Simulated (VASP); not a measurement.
GaSb, 4 atoms in the cell. The structure is hexagonal, space group P6_3/mmc (No. 194). The conventional cell has a = 4.005 Å, b = 4.005 Å, c = 7.078 Å, α = 90.00°, β = 90.00°, γ = 120.00°. Within 3.8 Å of Ga (site symmetry -3m) lie 6 Sb at 2.91 Å and 2 Ga at 3.54 Å. Within 3.8 Å of Sb (site symmetry -6m2) lie 6 Ga at 2.91 Å. 

| Property | Result |
| --- | --- |
| Program | VASP 6.6.1 |
| Task | single point |
| Functional | PBE |
| Potentials or basis | VASP PAW PBE potentials, release 64 (Ga_d, Sb) |
| Cutoff | 520 eV |
| k mesh | 6 × 6 × 4 |
| Occupations | gaussian, width 0.1 eV |
| Spin | no spin polarisation |
| Dipole correction | no |
| Further INCAR settings | ALGO = Normal; EDIFF = 1e-06; NBANDS = 26 |

Potentials or basis: VASP PAW PBE potentials, release 64 (Ga_d, Sb).

The run is started by

```sh
$ cat potpaw_PBE.64/Ga_d/POTCAR potpaw_PBE.64/Sb/POTCAR > POTCAR
$ mpirun -np 1 vasp_std > vasp.out
```

Hardware: 1 thread of AMD EPYC 9R45 96-Core Processor (Zen 5) (shared host).

Q: Estimate the wall time of this run.

A: Run time: 27 s on 1 thread of AMD EPYC 9R45 96-Core Processor (Zen 5) (shared host), peak memory 0.19 GiB. Counts: scf iterations 11, k points 21.
